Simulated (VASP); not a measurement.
# Te3W2Se (an interface model) in VASP: single point with PBEsol+D3(BJ)

Aim: the single point of Te3W2Se (an interface model) with PBEsol+D3(BJ).

All numbers are computed with VASP 6.6.1; they aren't measurements. Logs are shortened: lines on timing, memory, paths and dates and some standing lists are left out, and cuts for length are marked.

## Step 1: The cell of the first run

The cell holds layers of an interface, 6 atoms: a = 3.397 Å, b = 3.397 Å, c = 25.320 Å, α = 90.00°, β = 90.00°, γ = 120.00°.

## Step 2: Single point, PBEsol+D3(BJ)

INCAR

```
PREC = Accurate
ENCUT = 400
EDIFF = 1E-6
ISMEAR = 0
SIGMA = 0.04
LREAL = False
LASPH = True
NELM = 120
ALGO = Normal
ISIF = 2
LWAVE = False
LCHARG = True
LDIPOL = True
IDIPOL = 3
DIPOL = 0.5 0.5 0.501
GGA = PS
IVDW = 12
LELF = True
LVHAR = True
LVACPOTAV = True
NBANDS = 35
GGA_COMPAT = False
NELMDL = -8
```

KPOINTS

```
regular mesh
0
Gamma
  12 12 1
```

POSCAR

```
Te3W2Se
1.0
    3.3972274774      0.0000000000      0.0000000000
   -1.6986137387      2.9420852979      0.0000000000
    0.0000000000      0.0000000000     25.3200000000
Te W Se
3 2 1
Direct
    0.6666666667      0.3333333333      0.3015567315
    0.6666666667      0.3333333333      0.4471785766
    0.3333333333      0.6666666667      0.6978338845
    0.3333333333      0.6666666667      0.3743495229
    0.0000000000      0.0000000000      0.6245886682
    0.3333333333      0.6666666667      0.5612066763
```

Potentials or basis: VASP PAW PBE potentials, release 64 (Te, W_sv, Se).

Run with:

```sh
$ cat potpaw_PBE.64/Te/POTCAR potpaw_PBE.64/W_sv/POTCAR potpaw_PBE.64/Se/POTCAR > POTCAR
$ mpirun -np 1 vasp_std > vasp.out
```

OUTCAR:

```text
PREC = Accurate
   ENCUT = 400
   EDIFF = 1E-6
   ISMEAR = 0
   LREAL = False
   LASPH = True
   NELM = 120
   ISIF = 2
   GGA = PS
   IVDW = 12
   NELMDL = -8
 IVDW          = 12

 ion  position               nearest neighbor table
   1  0.667  0.333  0.302-   4 2.69   4 2.69   4 2.69
   2  0.667  0.333  0.447-   4 2.69   4 2.69   4 2.69
   3  0.333  0.667  0.698-   5 2.70   5 2.70   5 2.70
   4  0.333  0.667  0.374-   1 2.69   1 2.69   1 2.69   2 2.69   2 2.69   2 2.69
   5  0.000  0.000  0.625-   6 2.53   6 2.53   6 2.53   3 2.70   3 2.70   3 2.70
   6  0.333  0.667  0.561-   5 2.53   5 2.53   5 2.53

  LATTYP: Found a hexagonal cell.
 ALAT       =     3.3972274774
 C/A-ratio  =     7.4531364674

  Lattice vectors:

 A1 = (   3.3972274774,   0.0000000000,   0.0000000000)
 A2 = (  -1.6986137387,   2.9420852979,   0.0000000000)
 A3 = (   0.0000000000,   0.0000000000,  25.3200000000)

Analysis of symmetry for initial positions (statically):
=====================================================================
 Subroutine PRICEL returns:
 Original cell was already a primitive cell.

 Routine SETGRP: Setting up the symmetry group for a
 hexagonal supercell.

 Subroutine GETGRP returns: Found  6 space group operations
 (whereof  6 operations were pure point group operations)
 out of a pool of 24 trial point group operations.

The static configuration has the point symmetry C_3v.

Analysis of symmetry for dynamics (positions and initial velocities):
=====================================================================
 Subroutine PRICEL returns:
 Original cell was already a primitive cell.

 Routine SETGRP: Setting up the symmetry group for a
 hexagonal supercell.

 Subroutine GETGRP returns: Found  6 space group operations
 (whereof  6 operations were pure point group operations)
 out of a pool of 24 trial point group operations.

The dynamic configuration has the point symmetry C_3v.

 Subroutine INISYM returns: Found  6 space group operations
 (whereof  6 operations are pure point group operations),
 and found     1 'primitive' translations

----------------------------------------------------------------------------------------

                                     Primitive cell

  volume of cell :     253.0717

  direct lattice vectors                    reciprocal lattice vectors
     3.397227477  0.000000000  0.000000000     0.294357680  0.169947486  0.000000000
    -1.698613739  2.942085298  0.000000000     0.000000000  0.339894972  0.000000000
     0.000000000  0.000000000 25.320000000     0.000000000  0.000000000  0.039494471

  length of vectors
     3.397227477  3.397227477 25.320000000     0.339894972  0.339894972  0.039494471

  position of ions in fractional coordinates (direct lattice)
     0.666666667  0.333333333  0.301556731
     0.666666667  0.333333333  0.447178577
     0.333333333  0.666666667  0.697833884
     0.333333333  0.666666667  0.374349523
     0.000000000  0.000000000  0.624588668
     0.333333333  0.666666667  0.561206676

  ion indices of the primitive-cell ions
   primitive index   ion index
                 1           1
                 2           2
                 3           3
                 4           4
                 5           5
                 6           6

----------------------------------------------------------------------------------------

 KPOINTS: regular mesh

Automatic generation of k-mesh.
 Grid dimensions read from file:
 generate k-points for:   12   12    1

 Generating k-lattice:

  Cartesian coordinates                     Fractional coordinates (reciprocal lattice)
     0.024529807  0.014162291  0.000000000     0.083333333  0.000000000  0.000000000
     0.000000000  0.028324581  0.000000000     0.000000000  0.083333333  0.000000000
     0.000000000  0.000000000  0.039494471     0.000000000  0.000000000  1.000000000

  Length of vectors
     0.028324581  0.028324581  0.039494471

  Shift w.r.t. Gamma in fractional coordinates (k-lattice)
     0.000000000  0.000000000  0.000000000

 Subroutine IBZKPT returns following result:
 ===========================================

 Found     19 irreducible k-points:

 Following reciprocal coordinates:
            Coordinates               Weight
  0.000000  0.000000  0.000000      1.000000
  0.083333 -0.000000  0.000000      6.000000
  0.166667  0.000000  0.000000      6.000000
  0.250000 -0.000000  0.000000      6.000000
  0.333333 -0.000000  0.000000      6.000000
  0.416667 -0.000000  0.000000      6.000000
[... 11 lines left out ...]
  0.333333  0.250000  0.000000     12.000000
  0.333333  0.333333  0.000000      2.000000
   k-points           NKPTS =     19   k-points in BZ     NKDIM =     19   number of bands    NBANDS=     35
   number of dos      NEDOS =    301   number of ions     NIONS =      6
   total plane-waves  NPLWV =  96768
   dimension x,y,z NGX =    24 NGY =   24 NGZ =  168
   dimension x,y,z NGXF=    48 NGYF=   48 NGZF=  336
   ions per type =               3   2   1
   NGX,Y,Z   is equivalent  to a cutoff of  11.74, 11.74, 11.03 a.u.
   NGXF,Y,Z  is equivalent  to a cutoff of  23.49, 23.49, 22.06 a.u.
 SYSTEM =  unknown system
   PREC   = accura    normal or accurate (medium, high low for compatibility)
   ISTART =      0    job   : 0-new  1-cont  2-samecut
   ICHARG =      2    charge: 1-file 2-atom 10-const
   ISPIN  =      1    spin polarized calculation?
   LNONCOLLINEAR =      F non collinear calculations
   LSORBIT =      F    spin-orbit coupling
   LASPH  =      T    aspherical Exc in radial PAW
   ENCUT  =  400.0 eV  29.40 Ry    5.42 a.u.   5.54  5.54 41.29*2*pi/ulx,y,z
   NELM   =    120;   NELMIN=  2; NELMDL= -8     # of ELM steps
   EDIFF  = 0.1E-05   stopping-criterion for ELM
   LREAL  =      F    real-space projection
   EDIFFG = 0.1E-04   stopping-criterion for IOM
   NSW    =      0    number of steps for IOM
   IBRION =     -1    ionic relax: 0-MD 1-quasi-New 2-CG
   NFREE  =      0    steps in history (QN), initial steepest desc. (CG)
   ISIF   =      2    stress and relaxation
   ISYM   =      2    0-nonsym 1-usesym 2-fastsym
   POTIM  = 0.5000    time-step for ionic-motion
   TEBEG  =    0.0;   TEEND  =   0.0 temperature during run
   PSTRESS=    0.0 pullay stress
   NELECT =      52.0000    total number of electrons
   NUPDOWN=      -1.0000    fix difference up-down
   EMIN   =  10.00;   EMAX   =-10.00  energy-range for DOS
   EFERMI =   0.00;   METHOD = LEGACY
   ISMEAR =     0;   SIGMA  =   0.04  broadening in eV -4-tet -1-fermi 0-gaus
   EFERMI_NEDOS =   21; number of points for ismear=-14 and -15
   IALGO  =     38    algorithm
   IMIX   =      4    mixing-type and parameters
     AMIX     =   0.40;   BMIX     =  1.00
     AMIX_MAG =   1.60;   BMIX_MAG =  1.00
  volume/ion in A,a.u.               =      42.18       284.64
  Fermi-wavevector in a.u.,A,eV,Ry     =   0.966039  1.825549 12.697389  0.933232
  Thomas-Fermi vector in A             =   2.095807
   LORBIT       =      0    0 simple, 1 ext, 2 COOP (PROOUT), +10 PAW based schemes
   GGA     = PS    functional components
   LHFCALC =     F    Hartree Fock is set to
   AEXX    =    0.0000 exact exchange contribution
   IVDW    =    12    specifies the selected vdW correction
   LEPSILON=     F    determine dielectric tensor
   LRPA    =     F    only Hartree local field effects (RPA)
 non-spin polarized calculation
 Gauss-broadening in eV      SIGMA  =   0.04
  energy-cutoff  :      400.00
  volume of cell :      253.07
 maximum number of plane-waves:      4691
 NGX is ok and might be reduce to    24
   NGX = 11   NGY = 11   NGZ = 83

 number of electron      52.0000003 magnetization

 dipolmoment           0.000000      0.000000     -0.022550 electrons x Angstroem

 Free energy of the ion-electron system (eV)
  ---------------------------------------------------
  ext. energy  EPLUGINS =         0.00000000
  ---------------------------------------------------
  free energy    TOTEN  =       -43.03188063 eV

  energy without entropy =      -43.03188063  energy(sigma->0) =      -43.03188063

 E-fermi :   2.9180     XC(G=0):  -6.2801

 val. band max:        2.6220183707   @ k =   0.0000   0.0000   0.0000
 cond. band min:       3.2883896912   @ k =   0.3333   0.3333   0.0000
 fundamental gap:      0.6663713205
 Fermi energy:         2.9180175094

 k-point     1 :       0.0000    0.0000    0.0000
  band No.  band energies     occupation
      1     -71.9383      2.00000
      2     -71.3891      2.00000
      3     -36.1910      2.00000
      4     -36.0900      2.00000
      5     -36.0900      2.00000
      6     -35.7042      2.00000
[... 27 lines left out ...]
     34       6.2159      0.00000
     35       6.2159      0.00000

 k-point     2 :       0.0833   -0.0000    0.0000
  band No.  band energies     occupation
      1     -71.9379      2.00000
      2     -71.3887      2.00000
      3     -36.1888      2.00000
      4     -36.1013      2.00000
      5     -36.0926      2.00000
      6     -35.7019      2.00000
[... 27 lines left out ...]
     34       6.0505      0.00000
     35       6.1745      0.00000

 k-point     3 :       0.1667    0.0000    0.0000
  band No.  band energies     occupation
      1     -71.9367      2.00000
      2     -71.3875      2.00000
      3     -36.1828      2.00000
      4     -36.1320      2.00000
      5     -36.0999      2.00000
      6     -35.6958      2.00000
[... 27 lines left out ...]
     34       6.2875      0.00000
     35       6.5398      0.00000
[... 533 lines left out ...]
 k-point    18 :       0.3333    0.2500    0.0000
  band No.  band energies     occupation
      1     -71.9312      2.00000
      2     -71.3821      2.00000
      3     -36.2276      2.00000
      4     -36.1771      2.00000
      5     -36.1548      2.00000
      6     -35.6702      2.00000
[... 27 lines left out ...]
     34       6.5547      0.00000
     35       7.0833      0.00000

 k-point    19 :       0.3333    0.3333    0.0000
  band No.  band energies     occupation
      1     -71.9310      2.00000
      2     -71.3819      2.00000
      3     -36.2153      2.00000
      4     -36.1963      2.00000
      5     -36.1537      2.00000
      6     -35.6664      2.00000
[... 27 lines left out ...]
     34       6.5750      0.00000
     35       7.1250      0.00000

------------------------ aborting loop because EDIFF is reached ----------------------------------------

 Edisp (eV)   -2.66025

 E8    (eV) :    -1.8689

  FORCE on cell =-STRESS in cart. coord.  units (eV):
  Direction    XX          YY          ZZ          XY          YZ          ZX
  --------------------------------------------------------------------------------------
  -------------------------------------------------------------------------------------
  Total       0.08391     0.08391     0.24554     0.00000     0.00000     0.00000
  in kB       0.53123     0.53123     1.55451     0.00000     0.00000     0.00000
  external pressure =        0.87 kB  Pullay stress =        0.00 kB

 VOLUME and BASIS-vectors are now :
 -----------------------------------------------------------------------------
  energy-cutoff  :      400.00
  volume of cell :      253.07
      direct lattice vectors                 reciprocal lattice vectors
     3.397227477  0.000000000  0.000000000     0.294357680  0.169947486  0.000000000
    -1.698613739  2.942085298  0.000000000     0.000000000  0.339894972  0.000000000
     0.000000000  0.000000000 25.320000000     0.000000000  0.000000000  0.039494471

 POSITION                                       TOTAL-FORCE (eV/Angst)
 -----------------------------------------------------------------------------------
      1.69861      0.98070      7.63542         0.000000      0.000000     -0.040630
      1.69861      0.98070     11.32256        -0.000000      0.000000      0.041934
     -0.00000      1.96139     17.66915        -0.000000     -0.000000      0.043026
     -0.00000      1.96139      9.47853        -0.000000      0.000000     -0.001029
      0.00000      0.00000     15.81459         0.000000     -0.000000      0.012096
     -0.00000      1.96139     14.20975         0.000000      0.000000     -0.055397
 -----------------------------------------------------------------------------------
    total drift:                                0.000000     -0.000001     -0.001458

  FREE ENERGIE OF THE ION-ELECTRON SYSTEM (eV)
  ---------------------------------------------------
  free  energy   TOTEN  =       -45.6921268869 eV

  energy  without entropy=      -45.6921268869  energy(sigma->0) =      -45.69212689

 vacuum level on the upper side and lower side of the slab         6.590         6.998
```

Wall time 4 min (1 thread of Intel Xeon 8481C, shared host); peak memory 0.36 GiB.

Results:

| Item | Value |
| --- | --- |
| Free energy | -45.6921 eV |
| Largest force | 0.055 eV/Å |
| Band gap on the k mesh | 0.67 eV (least direct gap 0.99 eV) |
| Dispersion energy per atom | -0.443 eV |

Forces on the atoms (eV/Å):
```
Te   0.000  0.000 -0.041
Te   0.000  0.000  0.042
Te   0.000  0.000  0.043
W    0.000  0.000 -0.001
W    0.000  0.000  0.012
Se   0.000  0.000 -0.055
```

Levels at points of the mesh, in eV from the valence-band top:
| k point | band 23 | band 24 | band 25 | band 26 | band 27 | band 28 | band 29 | band 30 |
| --- | --- | --- | --- | --- | --- | --- | --- | --- |
| (0.00, 0.00, 0.00) | -1.37 | -0.93 | -0.93 | 0.00 | 2.12 | 2.12 | 3.06 | 3.06 |
| (0.50, 0.00, 0.00) | -1.68 | -1.37 | -1.35 | -0.44 | 1.44 | 1.64 | 1.81 | 1.92 |

Caveat: the PAW data sets were made with another functional, which shifts forces and pressure a little; spin-orbit coupling is left out, which moves the levels of the heavy elements.
